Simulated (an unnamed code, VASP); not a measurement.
**Li6Be2Nb in VASP and in the unnamed code**

The input INCAR:

```
PREC = Accurate
ENCUT = 600
EDIFF = 1E-6
ISMEAR = 0
SIGMA = 0.1
LREAL = F
LASPH = T
NELM = 100
ALGO = Normal
ISIF = 3
LWAVE = F
LCHARG = F
GGA = PE
IBRION = 2
NSW = 90
EDIFFG = -0.04
```

Contents of KPOINTS:

```
Automatic mesh
0
Gamma
  4 4 4
```

Contents of POSCAR:

```
Li6Be2Nb
1.0
    0.0000000000      3.5828775900      3.5828775900
    3.5828775900      0.0000000000      3.5828775900
    3.5828775900      3.5828775900      0.0000000000
Li Be Nb
6 2 1
Direct
    0.7619999900      0.2380000100      0.2380000100
    0.2380000100      0.7619999900      0.2380000100
    0.2380000100      0.7619999900      0.7619999900
    0.7619999900      0.2380000100      0.7619999900
    0.2380000100      0.2380000100      0.7619999900
    0.7619999900      0.7619999900      0.2380000100
    0.2500000000      0.2500000000      0.2500000000
    0.7500000000      0.7500000000      0.7500000000
    0.0000000000      0.0000000000      0.0000000000
```

Input for the unnamed code:

```yaml
crystal:
  lattice:
    - [0.0, 3.58287759, 3.58287759]
    - [3.58287759, 0.0, 3.58287759]
    - [3.58287759, 3.58287759, 0.0]
  atoms:
    - { symbol: Li, position: [0.76199999, 0.23800001, 0.23800001] }
    - { symbol: Li, position: [0.23800001, 0.76199999, 0.23800001] }
    - { symbol: Li, position: [0.23800001, 0.76199999, 0.76199999] }
    - { symbol: Li, position: [0.76199999, 0.23800001, 0.76199999] }
    - { symbol: Li, position: [0.23800001, 0.23800001, 0.76199999] }
    - { symbol: Li, position: [0.76199999, 0.76199999, 0.23800001] }
    - { symbol: Be, position: [0.25, 0.25, 0.25] }
    - { symbol: Be, position: [0.75, 0.75, 0.75] }
    - { symbol: Nb, position: [0.0, 0.0, 0.0] }
basis:
  ecutwfc: 420
kpoints:
  mp_grid: { grid: [4, 4, 4] }
hamiltonian:
  xc: pbe
scf:
  occupations: { method: gaussian, width: 0.1 }
  lower_state_search: "off"
output:
  forces: true
  stress: true
  eigenvalues: true
relax:
  adjacent_minimum: "off"
  f_tol: 0.04
  max_steps: 70
  cell: { stress_tol: 0.4 }
```

Change from the starting cell: species swapped into the Rb2PdI6 type (Fm-3m, No. 225).

Alike in both runs: task relaxation of cell and atoms; functional PBE; k mesh 4 × 4 × 4; occupations gaussian, width 0.1 eV; no spin polarisation.

|  | VASP | unnamed code |
| --- | --- | --- |
| version | VASP 6.6.1 | unnamed code |
| potentials or method | VASP PAW PBE potentials, release 64 (Li_sv, Be, Nb_sv), cutoff 600 eV | scalar-relativistic, plane waves, PAW |
| valence electrons in the cell | 35 | 35 |

|  | VASP | unnamed code | unnamed code less VASP |
| --- | --- | --- | --- |
| gap on the k mesh at the Fermi level, each at its own relaxed structure (eV) | none | none | - |
| relaxed volume (Å³/atom) | 15.56 | 16.35 | +0.790 |
| relaxed cell length with the largest relative difference (Å) | 5.829 | 5.926 | +0.0970 |

A gap of «none» marks a metal or a gap that the smearing closes. One of these differences is far larger than is usual between the two programs; its cause wasn't traced.

The k mesh is coarse, so the values compare programs but aren't converged. Noted on VASP's run: the cutoff is short for stress, so the pressure is rough; the volume moved by over 15 %.

Run times:

- unnamed code: 20 s of wall time on 1 thread of an Arm Neoverse V1, started by `dft run input.yaml --threads 1 --pin off --max-ram 2048MiB --backend cpu --events-out ev --progress --plain --runs-dir out`.

Each run was timed once on a shared host, so it is rough. The unnamed code's time covers its whole relaxation, of 9 steps. The unnamed code was a development build.
